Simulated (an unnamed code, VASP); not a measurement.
# One calculation of GaP, two programs

Contents of INCAR:

```
SYSTEM = GaP
PREC = Accurate
ENCUT = 400
EDIFF = 1E-6
ISMEAR = 0
SIGMA = 0.05
LREAL = .FALSE.
LASPH = .TRUE.
NELM = 120
ALGO = Normal
ISIF = 2
LWAVE = .FALSE.
LCHARG = .TRUE.
LDIPOL = .TRUE.
IDIPOL = 3
DIPOL = 0.5 0.5 0.409
GGA = PE
IVDW = 12
LELF = .TRUE.
LVHAR = .TRUE.
LVACPOTAV = .TRUE.
NBANDS = 26
GGA_COMPAT = .FALSE.
NELMDL = -8
```

Contents of KPOINTS:

```
Automatic mesh
0
G
  9 9 1
  0 0 0
```

Contents of POSCAR:

```
GaP
1.0
    3.8812078748      0.0000000000      0.0000000000
   -1.9406039374      3.3612246170      0.0000000000
    0.0000000000      0.0000000000     18.2936109799
Ga P
2 2
Direct
    0.3333333333      0.6666666667      0.2676784532
    0.6666666667      0.3333333333      0.5714350760
    0.6666666667      0.3333333333      0.2459875202
    0.3333333333      0.6666666667      0.5497441430
```

Input for the unnamed code:

```yaml
crystal:
  lattice:
    - [3.8812078748, 0.0, 0.0]
    - [-1.9406039374, 3.361224617, 0.0]
    - [0.0, 0.0, 18.2936109799]
  atoms:
    - { symbol: Ga, position: [0.3333333333, 0.6666666667, 0.2676784532] }
    - { symbol: P, position: [0.6666666667, 0.3333333333, 0.2459875202] }
    - { symbol: Ga, position: [0.6666666667, 0.3333333333, 0.571435076] }
    - { symbol: P, position: [0.3333333333, 0.6666666667, 0.549744143] }
basis:
  ecutwfc: 420
kpoints:
  mp_grid: { grid: [9, 9, 1] }
hamiltonian:
  xc: pbe
  pseudopotentials: { kind: paw, paw: { folder: soft_1 } }
  dispersion: d3bj
scf:
  occupations: { method: gaussian, width: 0.05 }
output:
  forces: true
  eigenvalues: true
efield:
  axis: 3
  dipole_correction: true
  ramp_width: 0.04
```

Alike in both runs: task single point; functional PBE; dispersion D3(BJ); k mesh 9 × 9 × 1; occupations gaussian, width 0.05 eV; no spin polarisation.

|  | VASP | unnamed code |
| --- | --- | --- |
| version | VASP 6.6.1 | unnamed code |
| potentials or method | VASP PAW PBE potentials, release 64 (Ga_d, P), cutoff 400 eV | scalar-relativistic, plane waves, PAW |
| valence electrons in the cell | 36 | 36 |

The unnamed code gave:

| Quantity | Value |
| --- | --- |
| gap on the k mesh at the Fermi level (eV) | 0.94 |
| least direct gap on the mesh (eV) | 1.36 |
| rms of the force components (eV/Å) | 0.016 |

Problem. Which values does VASP return?

Solution. gap on the k mesh at the Fermi level (eV): 0.95; least direct gap on the mesh (eV): 1.37; rms of the force components (eV/Å): 0.017.

Run times:

|  | unnamed code | VASP |
| --- | --- | --- |
| wall time | 6.2 s | not given |
| run on | 1 thread | 1 core |
| processor | AMD EPYC 7R43 (Zen 3) | Intel Xeon 8259CL |
| launch command | `dft run input.yaml --threads 1 --pin off --max-ram 3072MiB --backend cpu --events-out ev --progress --plain --runs-dir out` | `mpirun -np 1 vasp_std > vasp.out` |

Each time is that of a single run on a shared host, so it is rough. A time includes anything else that the run computed. The unnamed code was a development build.
